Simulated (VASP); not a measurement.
# Zn16HS15 (a cell with a defect) in VASP: relaxation of the atoms with PBE

Aim: the relaxation of the atoms of Zn16HS15 (a cell with a defect) with PBE.

Everything below comes from runs of VASP 6.6.1. Logs are shortened: lines on timing, memory, paths and dates and some standing lists are left out, and cuts for length are marked.

## 1. The cell of the first run

The cell holds a defect, 32 atoms: a = 9.429 Å, b = 9.429 Å, c = 9.429 Å, α = 109.47°, β = 109.47°, γ = 109.47°.

## 2. Relaxation of the atoms, PBE

INCAR

```
SYSTEM = Zn16HS15
  PREC = Accurate
  ENCUT = 450
  EDIFF = 1E-7
  ISMEAR = -1
  SIGMA = 0.01
  LREAL = Auto
  LASPH = .TRUE.
  NELM = 120
  ALGO = Normal
  ISIF = 2
  LWAVE = .FALSE.
  LCHARG = .FALSE.
  GGA = PE
  IBRION = 2
  NSW = 100
  EDIFFG = -0.03
  GGA_COMPAT = .FALSE.
  NELMIN = 4
```

KPOINTS

```
Automatic mesh
0
Gamma
  1 1 1
  0.25 0.25 0.25
```

POSCAR

```
Zn16HS15
1.0
   -5.4436607500      5.4436607500     -5.4436607500
    5.4436607500      5.4436607500      5.4436607500
    5.4436607500     -5.4436607500     -5.4436607500
Zn S H
16 15 1
Direct
    0.0000000000      0.0000000000      0.0000000000
    0.0000000000      0.2500000000      0.7500000000
    0.0000000000      0.5000000000      0.5000000000
    0.0000000000      0.7500000000      0.2500000000
    0.2500000000      0.0000000000      0.7500000000
    0.2500000000      0.2500000000      0.5000000000
    0.2500000000      0.5000000000      0.2500000000
    0.2500000000      0.7500000000      0.0000000000
    0.5000000000      0.0000000000      0.5000000000
    0.5000000000      0.2500000000      0.2500000000
    0.5000000000      0.5000000000      0.0000000000
    0.5000000000      0.7500000000      0.7500000000
    0.7500000000      0.0000000000      0.2500000000
    0.7500000000      0.2500000000      0.0000000000
    0.7500000000      0.5000000000      0.7500000000
    0.7500000000      0.7500000000      0.5000000000
    0.0000000000      0.0000000000      0.7500000000
    0.0000000000      0.2500000000      0.5000000000
    0.0000000000      0.5000000000      0.2500000000
    0.0000000000      0.7500000000      0.0000000000
    0.2500000000      0.0000000000      0.5000000000
    0.2500000000      0.2500000000      0.2500000000
    0.2500000000      0.5000000000      0.0000000000
    0.2500000000      0.7500000000      0.7500000000
    0.5000000000      0.0000000000      0.2500000000
    0.5000000000      0.2500000000      0.0000000000
    0.5000000000      0.5000000000      0.7500000000
    0.7500000000      0.0000000000      0.0000000000
    0.7500000000      0.2500000000      0.7500000000
    0.7500000000      0.5000000000      0.5000000000
    0.7500000000      0.7500000000      0.2500000000
    0.5000000000      0.7500000000      0.5000000000
```

Potentials or basis: VASP PAW PBE potentials, release 64 (Zn, S, H).

Started as:

```console
> cat potpaw_PBE.64/Zn/POTCAR potpaw_PBE.64/S/POTCAR potpaw_PBE.64/H/POTCAR > POTCAR
> mpirun -np 1 vasp_std > vasp.out
```

OUTCAR:

```text
SYSTEM = Zn16HS15
   PREC = Accurate
   ENCUT = 450
   EDIFF = 1E-7
   ISMEAR = -1
   LREAL = Auto
   LASPH = .TRUE.
   NELM = 120
   ISIF = 2
   GGA = PE
   IBRION = 2
   NSW = 100
   EDIFFG = -0.03
   NELMIN = 4

 ion  position               nearest neighbor table
   1  0.000  0.000  0.000-  17 2.36  20 2.36  22 2.36  28 2.36
   2  0.000  0.250  0.750-  17 2.36  18 2.36  23 2.36  29 2.36
   3  0.000  0.500  0.500-  18 2.36  19 2.36  24 2.36  30 2.36
   4  0.000  0.750  0.250-  19 2.36  20 2.36  21 2.36  31 2.36
   5  0.250  0.000  0.750-  17 2.36  21 2.36  24 2.36  26 2.36
   6  0.250  0.250  0.500-  18 2.36  21 2.36  22 2.36  27 2.36
   7  0.250  0.500  0.250-  19 2.36  22 2.36  23 2.36
   8  0.250  0.750  0.000-  20 2.36  23 2.36  24 2.36  25 2.36
   9  0.500  0.000  0.500-  21 2.36  25 2.36  29 2.36
  10  0.500  0.250  0.250-  22 2.36  25 2.36  26 2.36  30 2.36
  11  0.500  0.500  0.000-  23 2.36  26 2.36  27 2.36  31 2.36
  12  0.500  0.750  0.750-  24 2.36  27 2.36  28 2.36
  13  0.750  0.000  0.250-  18 2.36  25 2.36  28 2.36  31 2.36
  14  0.750  0.250  0.000-  19 2.36  26 2.36  28 2.36  29 2.36
  15  0.750  0.500  0.750-  20 2.36  27 2.36  29 2.36  30 2.36
  16  0.750  0.750  0.500-  17 2.36  30 2.36  31 2.36
  17  0.000  0.000  0.750-   1 2.36   2 2.36   5 2.36  16 2.36
  18  0.000  0.250  0.500-   2 2.36   3 2.36   6 2.36  13 2.36
  19  0.000  0.500  0.250-   3 2.36   4 2.36   7 2.36  14 2.36
  20  0.000  0.750  0.000-   1 2.36   4 2.36   8 2.36  15 2.36
  21  0.250  0.000  0.500-   4 2.36   5 2.36   6 2.36   9 2.36
  22  0.250  0.250  0.250-   1 2.36   6 2.36   7 2.36  10 2.36
  23  0.250  0.500  0.000-   2 2.36   7 2.36   8 2.36  11 2.36
  24  0.250  0.750  0.750-   3 2.36   5 2.36   8 2.36  12 2.36
  25  0.500  0.000  0.250-   8 2.36   9 2.36  10 2.36  13 2.36
  26  0.500  0.250  0.000-   5 2.36  10 2.36  11 2.36  14 2.36
  27  0.500  0.500  0.750-   6 2.36  11 2.36  12 2.36  15 2.36
  28  0.750  0.000  0.000-   1 2.36  12 2.36  13 2.36  14 2.36
  29  0.750  0.250  0.750-   2 2.36   9 2.36  14 2.36  15 2.36
  30  0.750  0.500  0.500-   3 2.36  10 2.36  15 2.36  16 2.36
  31  0.750  0.750  0.250-   4 2.36  11 2.36  13 2.36  16 2.36
  32  0.500  0.750  0.500-

  LATTYP: Found a body centered cubic cell.
 ALAT       =    10.8873215000

  Lattice vectors:

 A1 = (  -5.4436607500,   5.4436607500,  -5.4436607500)
 A2 = (   5.4436607500,   5.4436607500,   5.4436607500)
 A3 = (   5.4436607500,  -5.4436607500,  -5.4436607500)

Analysis of symmetry for initial positions (statically):
=====================================================================
 Subroutine PRICEL returns:
 Original cell was already a primitive cell.

 Routine SETGRP: Setting up the symmetry group for a
 body centered cubic supercell.

 Subroutine GETGRP returns: Found 24 space group operations
 (whereof  2 operations were pure point group operations)
 out of a pool of 48 trial point group operations.

The static configuration has the point symmetry C_1h.
 The point group associated with its full space group is T_d .

Analysis of symmetry for dynamics (positions and initial velocities):
=====================================================================
 Subroutine PRICEL returns:
 Original cell was already a primitive cell.

 Routine SETGRP: Setting up the symmetry group for a
 body centered cubic supercell.

 Subroutine GETGRP returns: Found 24 space group operations
 (whereof  2 operations were pure point group operations)
 out of a pool of 48 trial point group operations.

The dynamic configuration has the point symmetry C_1h.
 The point group associated with its full space group is T_d .

 Subroutine INISYM returns: Found 24 space group operations
 (whereof  2 operations are pure point group operations),
 and found     1 'primitive' translations

----------------------------------------------------------------------------------------

                                     Primitive cell

  volume of cell :     645.2576

  direct lattice vectors                    reciprocal lattice vectors
    -5.443660750  5.443660750 -5.443660750     0.000000000  0.091849956 -0.091849956
     5.443660750  5.443660750  5.443660750     0.091849956  0.091849956  0.000000000
     5.443660750 -5.443660750 -5.443660750     0.091849956  0.000000000 -0.091849956

  length of vectors
     9.428696998  9.428696998  9.428696998     0.129895453  0.129895453  0.129895453

  position of ions in fractional coordinates (direct lattice)
     0.000000000  0.000000000  0.000000000
     0.000000000  0.250000000  0.750000000
     0.000000000  0.500000000  0.500000000
     0.000000000  0.750000000  0.250000000
     0.250000000  0.000000000  0.750000000
     0.250000000  0.250000000  0.500000000
[... 24 lines left out ...]
     0.750000000  0.750000000  0.250000000
     0.500000000  0.750000000  0.500000000

  ion indices of the primitive-cell ions
   primitive index   ion index
                 1           1
                 2           2
                 3           3
                 4           4
                 5           5
                 6           6
[... 24 lines left out ...]
                31          31
                32          32

----------------------------------------------------------------------------------------

 KPOINTS: Automatic mesh

Automatic generation of k-mesh.
 Grid dimensions read from file:
 generate k-points for:    1    1    1

 Generating k-lattice:

  Cartesian coordinates                     Fractional coordinates (reciprocal lattice)
     0.000000000  0.091849956 -0.091849956     1.000000000  0.000000000  0.000000000
     0.091849956  0.091849956  0.000000000     0.000000000  1.000000000  0.000000000
     0.091849956  0.000000000 -0.091849956     0.000000000  0.000000000  1.000000000

  Length of vectors
     0.129895453  0.129895453  0.129895453

  Shift w.r.t. Gamma in fractional coordinates (k-lattice)
     0.250000000  0.250000000  0.250000000

 Subroutine IBZKPT returns following result:
 ===========================================

 Found      1 irreducible k-points:

 Following reciprocal coordinates:
            Coordinates               Weight
  0.250000  0.250000  0.250000      2.000000
   k-points           NKPTS =      1   k-points in BZ     NKDIM =      1   number of bands    NBANDS=    169
   number of dos      NEDOS =    301   number of ions     NIONS =     32
   total plane-waves  NPLWV = 343000
   dimension x,y,z NGX =    70 NGY =   70 NGZ =   70
   dimension x,y,z NGXF=   140 NGYF=  140 NGZF=  140
   ions per type =              16  15   1
   NGX,Y,Z   is equivalent  to a cutoff of  12.34, 12.34, 12.34 a.u.
   NGXF,Y,Z  is equivalent  to a cutoff of  24.68, 24.68, 24.68 a.u.
 SYSTEM =  Zn16HS15
   PREC   = accura    normal or accurate (medium, high low for compatibility)
   ISTART =      0    job   : 0-new  1-cont  2-samecut
   ICHARG =      2    charge: 1-file 2-atom 10-const
   ISPIN  =      1    spin polarized calculation?
   LNONCOLLINEAR =      F non collinear calculations
   LSORBIT =      F    spin-orbit coupling
   LASPH  =      T    aspherical Exc in radial PAW
   ENCUT  =  450.0 eV  33.07 Ry    5.75 a.u.  16.31 16.31 16.31*2*pi/ulx,y,z
   NELM   =    120;   NELMIN=  4; NELMDL= -5     # of ELM steps
   EDIFF  = 0.1E-06   stopping-criterion for ELM
   LREAL  =      T    real-space projection
   EDIFFG = -.3E-01   stopping-criterion for IOM
   NSW    =    100    number of steps for IOM
   IBRION =      2    ionic relax: 0-MD 1-quasi-New 2-CG
   NFREE  =      1    steps in history (QN), initial steepest desc. (CG)
   ISIF   =      2    stress and relaxation
   ISYM   =      2    0-nonsym 1-usesym 2-fastsym
   POTIM  = 0.5000    time-step for ionic-motion
   TEBEG  =    0.0;   TEEND  =   0.0 temperature during run
   PSTRESS=    0.0 pullay stress
   NELECT =     283.0000    total number of electrons
   NUPDOWN=      -1.0000    fix difference up-down
   EMIN   =  10.00;   EMAX   =-10.00  energy-range for DOS
   EFERMI =   0.00;   METHOD = LEGACY
   ISMEAR =    -1;   SIGMA  =   0.01  broadening in eV -4-tet -1-fermi 0-gaus
   EFERMI_NEDOS =   21; number of points for ismear=-14 and -15
   IALGO  =     38    algorithm
   IMIX   =      4    mixing-type and parameters
     AMIX     =   0.40;   BMIX     =  1.00
     AMIX_MAG =   1.60;   BMIX_MAG =  1.00
  volume/ion in A,a.u.               =      20.16       136.08
  Fermi-wavevector in a.u.,A,eV,Ry     =   1.243825  2.350488 21.049580  1.547100
  Thomas-Fermi vector in A             =   2.378119
   LORBIT       =      0    0 simple, 1 ext, 2 COOP (PROOUT), +10 PAW based schemes
   GGA     = PE    functional components
   LHFCALC =     F    Hartree Fock is set to
   AEXX    =    0.0000 exact exchange contribution
   IVDW    =     0    specifies the selected vdW correction
   LEPSILON=     F    determine dielectric tensor
   LRPA    =     F    only Hartree local field effects (RPA)
 conjugate gradient relaxation of ions
 non-spin polarized calculation
  energy-cutoff  :      450.00
  volume of cell :      645.26
 maximum number of plane-waves:     13916
 NGX is ok and might be reduce to    70

--------------------------------------- Ionic step        1  -------------------------------------------

 number of electron     283.0000368 magnetization

 Free energy of the ion-electron system (eV)
  ---------------------------------------------------
  ext. energy  EPLUGINS =         0.00000000
  ---------------------------------------------------
  free energy    TOTEN  =      -103.55467846 eV

  energy without entropy =     -103.52764479  energy(sigma->0) =     -103.54116162

------------------------ aborting loop because EDIFF is reached ----------------------------------------

  FORCE on cell =-STRESS in cart. coord.  units (eV):
  Direction    XX          YY          ZZ          XY          YZ          ZX
  --------------------------------------------------------------------------------------
  -------------------------------------------------------------------------------------
  Total        0.2816588      0.2816588      0.2816588      0.0000000      0.0000000     -0.0000000
  in kB        0.6993600      0.6993600      0.6993600      0.0000000      0.0000000     -0.0000000
  external PRESSURE =       0.6993600 kB  Pullay stress =       0.0000000 kB
[... 381 lines left out ...]
  energy  without entropy=     -103.6220061174  energy(sigma->0) =     -103.63552295

--------------------------------------- Ionic step        7  -------------------------------------------

 number of electron     283.0000225 magnetization

 Free energy of the ion-electron system (eV)
  ---------------------------------------------------
  ext. energy  EPLUGINS =         0.00000000
  ---------------------------------------------------
  free energy    TOTEN  =      -103.65147362 eV

  energy without entropy =     -103.62443995  energy(sigma->0) =     -103.63795679

 E-fermi :   4.3575     XC(G=0):  -9.4269

 val. band max:        1.2446861419   @ k =   0.2500   0.2500   0.2500
 cond. band min:       4.3736364892   @ k =   0.2500   0.2500   0.2500
 fundamental gap:      3.1289503472
 Fermi energy:         4.3575431635

 k-point     1 :       0.2500    0.2500    0.2500
  band No.  band energies     occupation
      1     -10.8627      2.00000
      2     -10.8627      2.00000
      3     -10.8627      2.00000
      4     -10.7457      2.00000
      5     -10.2635      2.00000
      6     -10.2635      2.00000
[... 145 lines left out ...]
    152       6.0323      0.00000
    153       6.0323      0.00000
 [bands above 153 left out]

------------------------ aborting loop because EDIFF is reached ----------------------------------------

  FORCE on cell =-STRESS in cart. coord.  units (eV):
  Direction    XX          YY          ZZ          XY          YZ          ZX
  --------------------------------------------------------------------------------------
  -------------------------------------------------------------------------------------
  Total       -2.1941577     -2.1941577     -2.1941577      0.0000000      0.0000000      0.0000000
  in kB       -5.4481026     -5.4481026     -5.4481026      0.0000000      0.0000000      0.0000000
  external PRESSURE =      -5.4481026 kB  Pullay stress =       0.0000000 kB
[... 47 lines left out ...]
  FREE ENERGIE OF THE ION-ELECTRON SYSTEM (eV)
  ---------------------------------------------------
  free  energy   TOTEN  =      -103.6514736227 eV

  energy  without entropy=     -103.6244399503  energy(sigma->0) =     -103.63795679

 reached required accuracy - stopping structural energy minimisation
```

It took 38 min on 1 thread of AMD EPYC 7R13, shared host; peak memory 0.82 GiB.

What came out:

| Quantity | Value |
| --- | --- |
| Free energy | -103.6515 eV |
| Energy gained by relaxing | 3.0 meV/atom |
| Ionic steps | 7 |
| Pressure after relaxing | -0.5 GPa |
| Largest force after relaxing | 0.020 eV/Å |
| Band gap on the k mesh | zero (an odd number of electrons rules out a gap without spin polarisation) |

Forces on the atoms (eV/Å):
```
Zn   0.004  0.004  0.005
Zn   0.004 -0.005 -0.004
Zn   0.004  0.005  0.004
Zn   0.004 -0.004 -0.005
Zn  -0.005 -0.004  0.004
Zn  -0.004  0.005 -0.004
Zn  -0.005 -0.005  0.005
Zn  -0.004  0.004 -0.005
Zn   0.005  0.005  0.005
Zn   0.005 -0.004 -0.004
Zn   0.005  0.004  0.004
Zn   0.005 -0.005 -0.005
Zn  -0.004 -0.005  0.004
Zn  -0.005  0.004 -0.004
Zn  -0.004 -0.004  0.005
Zn  -0.005  0.005 -0.005
S    0.006 -0.013  0.013
S    0.000  0.000  0.000
S    0.006  0.013 -0.013
S    0.000  0.000  0.000
S   -0.013 -0.006 -0.013
S    0.013  0.013 -0.006
S    0.013  0.006 -0.013
S   -0.013  0.013  0.006
S   -0.006 -0.013 -0.013
S    0.000  0.000  0.000
S   -0.006  0.013  0.013
S   -0.013  0.006  0.013
S   -0.013 -0.013 -0.006
S    0.013 -0.006  0.013
S    0.013 -0.013  0.006
H    0.000  0.000  0.000
```

Step by step:
```tsv
step	energy change (eV)	largest force (eV/Å)	pressure (GPa)
1	0.0000	0.2732	0.07
2	-0.0203	0.2477	0.01
3	-0.0506	0.1750	-0.15
4	-0.0699	0.1285	-0.25
5	-0.0943	0.0585	-0.53
6	-0.0944	0.0550	-0.52
7	-0.0968	0.0196	-0.54
```

Final structure:
```xyz
32
Lattice="-5.4437 5.4437 -5.4437 5.4437 5.4437 5.4437 5.4437 -5.4437 -5.4437" Properties=species:S:1:pos:R:3 pbc="T T T"
Zn    0.0118    0.0118   -0.0056
Zn    5.4555   -2.7163   -2.7336
Zn    0.0118    5.4381   -5.4318
Zn    0.0118    8.1537   -2.7163
Zn    8.1711    2.7100    0.0118
Zn    2.7100   -0.0056   -2.7336
Zn    2.7985    2.7985   -0.0767
Zn    8.1537    0.0118   -2.7163
Zn    5.3670    5.3670   -0.0767
Zn   -0.0056    2.7100   -2.7336
Zn    5.4381    0.0118   -5.4318
Zn    5.3670    2.7985   -2.6452
Zn    2.7100    8.1711    0.0118
Zn   -2.7163    5.4555   -2.7336
Zn    2.7100    2.7100   -5.4492
Zn    2.7985    5.3670   -2.6452
S     4.0905    6.7826   -4.0608
S     4.0827   -1.3609   -1.3609
S     4.0905    1.3829    1.3389
S     4.0827    4.0827    4.0827
S     6.7826    4.0750    1.3389
S     1.3829    1.3829   -1.3686
S     1.3829    4.0905    1.3389
S     6.7826    1.3829   -1.3532
S     4.0750    6.7826    1.3389
S    -1.3609    4.0827   -1.3609
S     4.0750    1.3829   -4.0608
S     6.7826    4.0905   -4.0608
S     1.3389    1.3389   -6.8123
S     1.3829    4.0750   -4.0608
S     1.3829    6.7826   -1.3532
H     4.0827    4.0827   -1.3609
```

Levels at points of the mesh, in eV from the Fermi level:
```tsv
k point	band 139	band 140	band 141	band 142	band 143	band 144
(0.25, 0.25, 0.25)	-3.11	-3.11	-3.11	0.02	0.02	0.02
```

Caveat: the k points lie up to 0.82 Å⁻¹ apart, too coarse for converged energies and pressures of a metal; an odd number of electrons without spin polarisation forces a metal; a magnetic or distorted state may lie lower.

The gap in the log of VASP goes by the Fermi energy; the results here count the filled bands.